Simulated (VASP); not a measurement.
# TaN in VASP: single point with PBE

Aim: the single point of TaN with PBE.

Everything below comes from runs of VASP 6.6.1. Logs are shortened: lines on timing, memory, paths and dates and some standing lists are left out, and cuts for length are marked.

### Step 1. The cell of the first run

The cell holds a slab with vacuum, 18 atoms: a = 2.911 Å, b = 5.196 Å, c = 30.000 Å, α = 90.00°, β = 90.00°, γ = 90.00°.

### Step 2. Single point, PBE

Input file INCAR:

```
SYSTEM = TaN
  PREC = Accurate
  ENCUT = 520
  EDIFF = 1E-7
  ISMEAR = 0
  SIGMA = 0.05
  LREAL = Auto
  LASPH = .True.
  NELM = 60
  ALGO = Normal
  ISIF = 2
  LWAVE = .False.
  LCHARG = .False.
  LDIPOL = .True.
  IDIPOL = 3
  DIPOL = 0.5 0.5 0.501
  GGA = PE
  NBANDS = 87
```

Input file KPOINTS:

```
Automatic mesh
0
Gamma
  9 5 1
  0 0 0
```

Input file POSCAR:

```
TaN
1.0
    2.9110000000      0.0000000000      0.0000000000
    0.0000000000      5.1960008700      0.0000000000
    0.0000000000      0.0000000000     29.9996500024
Ta N
9 9
Direct
    0.0000000000      0.5000000000      0.3000035000
    0.5000000000      0.0000000000      0.3500026300
    0.5000000000      0.5000000000      0.4000017500
    0.0000000000      0.0000000000      0.4500008800
    0.5000000000      0.5001678377      0.5004150332
    0.5000000000      0.0006919514      0.5507413892
    0.0000000000      0.4969108745      0.6022604063
    0.5000000000      0.0020896089      0.6512633781
    0.5000000000      0.5233673240      0.6966284236
    0.0000000000      0.8928500000      0.3000035000
    0.0000000000      0.3035750000      0.3589299700
    0.0000000000      0.8035750000      0.3910744100
    0.0000000000      0.3928500000      0.4500008800
    0.0000000000      0.8049993167      0.5093881089
    0.0000000000      0.3054783183      0.5424026287
    0.0000000000      0.8909369622      0.6010762133
    0.0000000000      0.2987438324      0.6633184051
    0.0000000000      0.8052727827      0.6927905515
```

Potentials or basis: VASP PAW PBE potentials, release 64 (Ta_pv, N).

The run is started by

```sh
$ cat potpaw_PBE.64/Ta_pv/POTCAR potpaw_PBE.64/N/POTCAR > POTCAR
$ mpirun -np 1 vasp_std > vasp.out
```

OUTCAR:

```text
SYSTEM = TaN
   PREC = Accurate
   ENCUT = 520
   EDIFF = 1E-7
   ISMEAR = 0
   LREAL = Auto
   LASPH = .True.
   NELM = 60
   ISIF = 2
   GGA = PE

 ion  position               nearest neighbor table
   1  0.000  0.500  0.300-  10 2.04  11 2.04   3 3.33   3 3.33   2 3.33   2 3.33   2 3.33   2 3.33

   2  0.500  0.000  0.350-  12 2.16  12 2.16  11 2.16  11 2.16  10 2.16  10 2.16   3 3.00   3 3.00
                             4 3.33   4 3.33   1 3.33   1 3.33   1 3.33   1 3.33
   3  0.500  0.500  0.400-  11 2.16  11 2.16  12 2.16  12 2.16  13 2.16  13 2.16   2 3.00   2 3.00
                             5 3.01   1 3.33   1 3.33   4 3.33   4 3.33   4 3.33   4 3.33
   4  0.000  0.000  0.450-  13 2.04  12 2.04  14 2.05   2 3.33   2 3.33   3 3.33   3 3.33   3 3.33
                             3 3.33   5 3.34   5 3.34   5 3.34   5 3.34   6 3.35   6 3.35
   5  0.500  0.500  0.500-  14 2.17  14 2.17  13 2.17  13 2.17  15 2.17  15 2.17   6 3.00   6 3.01
                             3 3.01   4 3.34   4 3.34   4 3.34   4 3.34   7 3.38   7 3.38
   6  0.500  0.001  0.551-  15 2.17  15 2.17  14 2.17  14 2.17  16 2.17  16 2.17   5 3.00   5 3.01
                             8 3.02   7 3.34   7 3.34   4 3.35   4 3.35   7 3.37   7 3.37
   7  0.000  0.497  0.602-  16 2.05  15 2.05  17 2.10   9 3.19   9 3.19   8 3.30   8 3.30   6 3.34
                             6 3.34   8 3.34   8 3.34   6 3.37   6 3.37   5 3.38   5 3.38
   8  0.500  0.002  0.651-  17 2.15  17 2.15  18 2.17  18 2.17  16 2.17  16 2.17   9 2.84   6 3.02
                             9 3.03   7 3.30   7 3.30   7 3.34   7 3.34
   9  0.500  0.523  0.697-  18 2.07  18 2.07  17 2.12  17 2.12   8 2.84   8 3.03   7 3.19   7 3.19

  10  0.000  0.893  0.300-   1 2.04   2 2.16   2 2.16
  11  0.000  0.304  0.359-   1 2.04   3 2.16   3 2.16   2 2.16   2 2.16
  12  0.000  0.804  0.391-   4 2.04   2 2.16   2 2.16   3 2.16   3 2.16
  13  0.000  0.393  0.450-   4 2.04   3 2.16   3 2.16   5 2.17   5 2.17
  14  0.000  0.805  0.509-   4 2.05   6 2.17   6 2.17   5 2.17   5 2.17
  15  0.000  0.305  0.542-   7 2.05   6 2.17   6 2.17   5 2.17   5 2.17
  16  0.000  0.891  0.601-   7 2.05   8 2.17   8 2.17   6 2.17   6 2.17
  17  0.000  0.299  0.663-   7 2.10   9 2.12   9 2.12   8 2.15   8 2.15
  18  0.000  0.805  0.693-   9 2.07   9 2.07   8 2.17   8 2.17

  LATTYP: Found a simple orthorhombic cell.
 ALAT       =     2.9110000000
 B/A-ratio  =     1.7849539231
 C/A-ratio  =    10.3056166274

  Lattice vectors:

 A1 = (   2.9110000000,   0.0000000000,   0.0000000000)
 A2 = (   0.0000000000,   5.1960008700,   0.0000000000)
 A3 = (   0.0000000000,   0.0000000000,  29.9996500024)

Analysis of symmetry for initial positions (statically):
=====================================================================
 Subroutine PRICEL returns:
 Original cell was already a primitive cell.

 Routine SETGRP: Setting up the symmetry group for a
 simple orthorhombic supercell.

 Subroutine GETGRP returns: Found  2 space group operations
 (whereof  2 operations were pure point group operations)
 out of a pool of  8 trial point group operations.

The static configuration has the point symmetry C_1h.

Analysis of symmetry for dynamics (positions and initial velocities):
=====================================================================
 Subroutine PRICEL returns:
 Original cell was already a primitive cell.

 Routine SETGRP: Setting up the symmetry group for a
 simple orthorhombic supercell.

 Subroutine GETGRP returns: Found  2 space group operations
 (whereof  2 operations were pure point group operations)
 out of a pool of  8 trial point group operations.

The dynamic configuration has the point symmetry C_1h.

 Subroutine INISYM returns: Found  2 space group operations
 (whereof  2 operations are pure point group operations),
 and found     1 'primitive' translations

----------------------------------------------------------------------------------------

                                     Primitive cell

  volume of cell :     453.7615

  direct lattice vectors                    reciprocal lattice vectors
     2.911000000  0.000000000  0.000000000     0.343524562  0.000000000  0.000000000
     0.000000000  5.196000870  0.000000000     0.000000000  0.192455703  0.000000000
     0.000000000  0.000000000 29.999650002     0.000000000  0.000000000  0.033333722

  length of vectors
     2.911000000  5.196000870 29.999650002     0.343524562  0.192455703  0.033333722

  position of ions in fractional coordinates (direct lattice)
     0.000000000  0.500000000  0.300003500
     0.500000000  0.000000000  0.350002630
     0.500000000  0.500000000  0.400001750
[... 63 lines left out ...]
 Following reciprocal coordinates:
            Coordinates               Weight
  0.000000  0.000000  0.000000      1.000000
  0.111111  0.000000  0.000000      2.000000
  0.222222  0.000000  0.000000      2.000000
  0.333333  0.000000  0.000000      2.000000
  0.444444  0.000000  0.000000      2.000000
  0.000000  0.200000  0.000000      2.000000
  0.111111  0.200000  0.000000      4.000000
  0.222222  0.200000  0.000000      4.000000
  0.333333  0.200000  0.000000      4.000000
  0.444444  0.200000  0.000000      4.000000
  0.000000  0.400000  0.000000      2.000000
  0.111111  0.400000  0.000000      4.000000
  0.222222  0.400000  0.000000      4.000000
  0.333333  0.400000  0.000000      4.000000
  0.444444  0.400000  0.000000      4.000000
   k-points           NKPTS =     15   k-points in BZ     NKDIM =     15   number of bands    NBANDS=     87
   number of dos      NEDOS =    301   number of ions     NIONS =     18
   total plane-waves  NPLWV = 215040
   dimension x,y,z NGX =    24 NGY =   40 NGZ =  224
   dimension x,y,z NGXF=    48 NGYF=   80 NGZF=  448
   ions per type =               9   9
   NGX,Y,Z   is equivalent  to a cutoff of  13.71, 12.80, 12.41 a.u.
   NGXF,Y,Z  is equivalent  to a cutoff of  27.41, 25.60, 24.83 a.u.
 SYSTEM =  TaN
   PREC   = accura    normal or accurate (medium, high low for compatibility)
   ISTART =      0    job   : 0-new  1-cont  2-samecut
   ICHARG =      2    charge: 1-file 2-atom 10-const
   ISPIN  =      1    spin polarized calculation?
   LNONCOLLINEAR =      F non collinear calculations
   LSORBIT =      F    spin-orbit coupling
   LASPH  =      T    aspherical Exc in radial PAW
   ENCUT  =  520.0 eV  38.22 Ry    6.18 a.u.   5.41  9.66 55.78*2*pi/ulx,y,z
   NELM   =     60;   NELMIN=  2; NELMDL= -5     # of ELM steps
   EDIFF  = 0.1E-06   stopping-criterion for ELM
   LREAL  =      T    real-space projection
   EDIFFG = 0.1E-05   stopping-criterion for IOM
   NSW    =      0    number of steps for IOM
   IBRION =     -1    ionic relax: 0-MD 1-quasi-New 2-CG
   NFREE  =      0    steps in history (QN), initial steepest desc. (CG)
   ISIF   =      2    stress and relaxation
   ISYM   =      2    0-nonsym 1-usesym 2-fastsym
   POTIM  = 0.5000    time-step for ionic-motion
   TEBEG  =    0.0;   TEEND  =   0.0 temperature during run
   PSTRESS=    0.0 pullay stress
   NELECT =     144.0000    total number of electrons
   NUPDOWN=      -1.0000    fix difference up-down
   EMIN   =  10.00;   EMAX   =-10.00  energy-range for DOS
   EFERMI =   0.00;   METHOD = LEGACY
   ISMEAR =     0;   SIGMA  =   0.05  broadening in eV -4-tet -1-fermi 0-gaus
   EFERMI_NEDOS =   21; number of points for ismear=-14 and -15
   IALGO  =     38    algorithm
   IMIX   =      4    mixing-type and parameters
     AMIX     =   0.40;   BMIX     =  1.00
     AMIX_MAG =   1.60;   BMIX_MAG =  1.00
  volume/ion in A,a.u.               =      25.21       170.12
  Fermi-wavevector in a.u.,A,eV,Ry     =   1.116657  2.110176 16.965415  1.246923
  Thomas-Fermi vector in A             =   2.253273
   LORBIT       =      0    0 simple, 1 ext, 2 COOP (PROOUT), +10 PAW based schemes
   GGA     = PE    functional components
   LHFCALC =     F    Hartree Fock is set to
   AEXX    =    0.0000 exact exchange contribution
   IVDW    =     0    specifies the selected vdW correction
   LEPSILON=     F    determine dielectric tensor
   LRPA    =     F    only Hartree local field effects (RPA)
 non-spin polarized calculation
 Gauss-broadening in eV      SIGMA  =   0.05
  energy-cutoff  :      520.00
  volume of cell :      453.76
 maximum number of plane-waves:     12290
 NGX is ok and might be reduce to    24

 dipolmoment           0.000000      0.000000     -0.011781 electrons x Angstroem

 number of electron     144.0000010 magnetization

 dipolmoment           0.000000      0.000000      0.035253 electrons x Angstroem

 Free energy of the ion-electron system (eV)
  ---------------------------------------------------
  ext. energy  EPLUGINS =         0.00000000
  ---------------------------------------------------
  free energy    TOTEN  =      -196.55627521 eV

  energy without entropy =     -196.54733458  energy(sigma->0) =     -196.55180489

 E-fermi :   1.3051     XC(G=0):  -6.5833

 val. band max:        1.2853183346   @ k =   0.3333   0.0000   0.0000
 cond. band min:       1.3060335901   @ k =   0.2222   0.2000   0.0000
 fundamental gap:      0.0207152555
 Fermi energy:         1.3050528513

 k-point     1 :       0.0000    0.0000    0.0000
  band No.  band energies     occupation
      1     -34.8090      2.00000
      2     -34.7221      2.00000
      3     -34.7073      2.00000
      4     -34.6438      2.00000
      5     -34.5526      2.00000
      6     -34.3972      2.00000
[... 1294 lines left out ...]
     83       4.2945      0.00000
     84       4.3773      0.00000
 [bands above 84 left out]

------------------------ aborting loop because EDIFF is reached ----------------------------------------

 vacuum level on the upper side and lower side of the slab       (xc-potential included)         0.130        -0.268

  FORCE on cell =-STRESS in cart. coord.  units (eV):
  Direction    XX          YY          ZZ          XY          YZ          ZX
  --------------------------------------------------------------------------------------
  -------------------------------------------------------------------------------------
  Total        1.0267612     -0.7505159      0.4141009      0.0000000     -0.8098008      0.0000000
  in kB        3.6253707     -2.6499815      1.4621406      0.0000000     -2.8593095      0.0000000
  external PRESSURE =       0.8125099 kB  Pullay stress =       0.0000000 kB

 VOLUME and BASIS-vectors are now :
 -----------------------------------------------------------------------------
  energy-cutoff  :      520.00
  volume of cell :      453.76
      direct lattice vectors                 reciprocal lattice vectors
     2.911000000  0.000000000  0.000000000     0.343524562  0.000000000  0.000000000
     0.000000000  5.196000870  0.000000000     0.000000000  0.192455703  0.000000000
     0.000000000  0.000000000 29.999650002     0.000000000  0.000000000  0.033333722

 POSITION                                       TOTAL-FORCE (eV/Angst)
 -----------------------------------------------------------------------------------
      0.00000      2.59800      9.00000         0.000000      1.929565      0.178147
      1.45550      0.00000     10.49996         0.000000     -1.184085     -2.072701
      1.45550      2.59800     11.99991         0.000000      0.260554      0.140806
      0.00000      0.00000     13.49987         0.000000     -0.166226      0.107797
      1.45550      2.59887     15.01228         0.000000      0.012322      0.006526
      1.45550      0.00360     16.52205         0.000000      0.005495      0.000495
[... 10 lines left out ...]
      0.00000      1.55227     19.89932         0.000000     -0.001360      0.011212
      0.00000      4.18420     20.78347         0.000000      0.025830     -0.001996
 -----------------------------------------------------------------------------------
    total drift:                                0.000000      0.000398     -0.003207

  FREE ENERGIE OF THE ION-ELECTRON SYSTEM (eV)
  ---------------------------------------------------
  free  energy   TOTEN  =      -196.5562752146 eV

  energy  without entropy=     -196.5473345754  energy(sigma->0) =     -196.55180489

 vacuum level on the upper side and lower side of the slab         5.663         5.262
```

Wall time 20 min (1 thread of Intel Xeon 6975P-C (Granite Rapids), shared host); peak memory 0.7 GiB.

What came out:

| Item | Value |
| --- | --- |
| Free energy | -196.5563 eV |
| Largest force | 2.387 eV/Å |
| Band gap on the k mesh | zero (bands 72 and 73 overlap by 0.77 eV) |

Forces in eV/Å, atoms in the order of the input:
```
Ta   0.000  1.930  0.178
Ta   0.000 -1.184 -2.073
Ta   0.000  0.261  0.141
Ta   0.000 -0.166  0.108
Ta   0.000  0.012  0.007
Ta   0.000  0.005  0.000
Ta   0.000  0.002  0.006
Ta   0.000 -0.004  0.034
Ta   0.000 -0.011  0.040
N    0.000 -1.325  1.188
N    0.000  0.545 -0.399
N    0.000 -0.113  0.528
N    0.000  0.051  0.241
N    0.000 -0.008  0.000
N    0.000 -0.008 -0.005
N    0.000 -0.011 -0.003
N    0.000 -0.001  0.011
N    0.000  0.026 -0.002
```

Levels at points of the mesh, in eV from the Fermi level:
| k point | band 69 | band 70 | band 71 | band 72 | band 73 | band 74 | band 75 | band 76 |
| --- | --- | --- | --- | --- | --- | --- | --- | --- |
| (0.00, 0.00, 0.00) | -1.77 | -1.61 | -0.96 | -0.56 | -0.13 | -0.08 | 0.29 | 0.77 |

Caveat: spin-orbit coupling is left out, which moves the levels of the heavy elements.

The gap in the log of VASP goes by the Fermi energy; the results here count the filled bands.